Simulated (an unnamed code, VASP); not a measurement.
**One calculation of ZnO, two programs**

Contents of INCAR:

```
SYSTEM = ZnO
PREC = Accurate
ENCUT = 910
EDIFF = 1E-7
ISMEAR = 0
SIGMA = 0.1
LREAL = .False.
LASPH = .True.
NELM = 120
ALGO = Normal
ISIF = 3
LWAVE = .False.
LCHARG = .False.
GGA = PE
IBRION = 2
NSW = 90
EDIFFG = -0.04
GGA_COMPAT = .False.
NELMIN = 4
```

File KPOINTS:

```
Automatic mesh
0
Gamma
  6 6 6
  0 0 0
```

File POSCAR:

```
ZnO
1.0
    2.8490538000      0.0000000000      0.0000000000
   -1.4245269000      2.4673529700      0.0000000000
    0.0000000000      0.0000000000      3.4493416100
Zn O
1 1
Direct
    0.0000000000      0.0000000000      0.0000000000
    0.0000000000      0.0000000000      0.5000000000
```

Input for the unnamed code:

```yaml
crystal:
  lattice:
    - [2.8490538, 0.0, 0.0]
    - [-1.4245269, 2.46735297, 0.0]
    - [0.0, 0.0, 3.44934161]
  atoms:
    - { symbol: Zn, position: [0.0, 0.0, 0.0] }
    - { symbol: O, position: [0.0, 0.0, 0.5] }
basis:
  ecutwfc: 420
kpoints:
  mp_grid: { grid: [6, 6, 6] }
hamiltonian:
  xc: pbe
scf:
  occupations: { method: gaussian, width: 0.1 }
  lower_state_search: "off"
output:
  forces: true
  stress: true
  eigenvalues: true
relax:
  adjacent_minimum: "off"
  f_tol: 0.04
  max_steps: 70
  cell: { stress_tol: 0.4 }
```

Alike in both runs: task relaxation of cell and atoms; functional PBE; k mesh 6 × 6 × 6; occupations gaussian, width 0.1 eV; no spin polarisation.

```csv
,VASP,unnamed code
version,VASP 6.6.1,unnamed code
potentials or method,"VASP PAW PBE potentials, release 64 (Zn, O_h), cutoff 910 eV","scalar-relativistic, plane waves, PAW"
valence electrons in the cell,18,18
```

The unnamed code gave:

* relaxed volume (Å³/atom): 28.16
* relaxed cell length with the largest relative difference (Å): 4.338

Task: Which values does VASP return?

Result: Relaxed volume (Å³/atom): 16.06; relaxed cell length with the largest relative difference (Å): 3.274.

One of these differences is far larger than is usual between the two programs; its cause wasn't traced.

The k mesh is coarse, so the values compare programs but aren't converged. Noted on VASP's run: the cutoff is short for stress, so the pressure is rough; the volume moved by over 15 %.

Run times:

- unnamed code: 112 s of wall time on 1 thread of an Intel Xeon at 2.5 GHz (Skylake/Cascade Lake), started by `dft run input.yaml --threads 1 --pin off --max-ram 2560MiB --backend cpu --events-out ev --progress --plain --runs-dir out`.

Each run was timed once on a host shared with other jobs, which can slow it. The unnamed code's time covers its whole relaxation, of 24 steps. The unnamed code was a development build. These times show the scale of the cost.
